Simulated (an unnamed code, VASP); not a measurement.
# One calculation of BN, two programs

The input INCAR:

```
PREC = Accurate ; ENCUT = 600
EDIFF = 1E-6 ; ISMEAR = -1
SIGMA = 0.02 ; LREAL = F
LASPH = T ; NELM = 120
ALGO = Normal ; ISIF = 2
LWAVE = F ; LCHARG = F
GGA = PE ; NBANDS = 46
GGA_COMPAT = F
```

KPOINTS

```
regular mesh
0
Gamma
  3 3 2
```

The input POSCAR:

```
BN
1.0
    4.9964796481      0.0000000000      0.0000000000
   -2.4982398241      4.3270783048      0.0000000000
    0.0000000000      0.0000000000      6.6357000000
B N
8 8
Direct
    0.1666666667      0.3333333333      0.2500000000
    0.3333333333      0.1666666667      0.7500000000
    0.1666666667      0.8333333333      0.2500000000
    0.3333333333      0.6666666667      0.7500000000
    0.6666666667      0.3333333333      0.2500000000
    0.8333333333      0.1666666667      0.7500000000
    0.6666666667      0.8333333333      0.2500000000
    0.8333333333      0.6666666667      0.7500000000
    0.1666666667      0.3333333333      0.7500000000
    0.3333333333      0.1666666667      0.2500000000
    0.1666666667      0.8333333333      0.7500000000
    0.3333333333      0.6666666667      0.2500000000
    0.6666666667      0.3333333333      0.7500000000
    0.8333333333      0.1666666667      0.2500000000
    0.6666666667      0.8333333333      0.7500000000
    0.8333333333      0.6666666667      0.2500000000
```

Input for the unnamed code:

```yaml
crystal:
  lattice:
    - [2.49824, 0.0, 0.0]
    - [-1.24912, 2.163539, 0.0]
    - [0.0, 0.0, 6.6357]
  atoms:
    - { symbol: B, position: [0.3333333333333333, 0.6666666666666666, 0.25] }
    - { symbol: B, position: [0.6666666666666666, 0.3333333333333333, 0.75] }
    - { symbol: "N", position: [0.3333333333333333, 0.6666666666666666, 0.75] }
    - { symbol: "N", position: [0.6666666666666666, 0.3333333333333333, 0.25] }
  supercell: [2, 2, 1]
basis:
  ecutwfc: 420.0
kpoints:
  mp_grid:
    grid: [3, 3, 2]
hamiltonian:
  xc: pbe
  pseudopotentials:
    kind: paw
scf:
  occupations:
    method: fermi_dirac
    width: 0.02
output:
  eigenvalues: true
```

Alike in both runs: task single point; functional PBE; k mesh 3 × 3 × 2; occupations fermi-dirac, width 0.02 eV; no spin polarisation.

```csv
,VASP,unnamed code
version,VASP 6.6.1,unnamed code
potentials or method,"VASP PAW PBE potentials, release 64 (B, N), cutoff 600 eV","plane waves, PAW"
valence electrons in the cell,64,64
```

```csv
,VASP,unnamed code,unnamed code less VASP
gap on the k mesh at the Fermi level (eV),4.29,4.29,+0.008
```

With one functional, cell and mesh, what is left measures potentials, basis and numerics.

The k mesh is coarse, so the values compare programs but aren't converged.
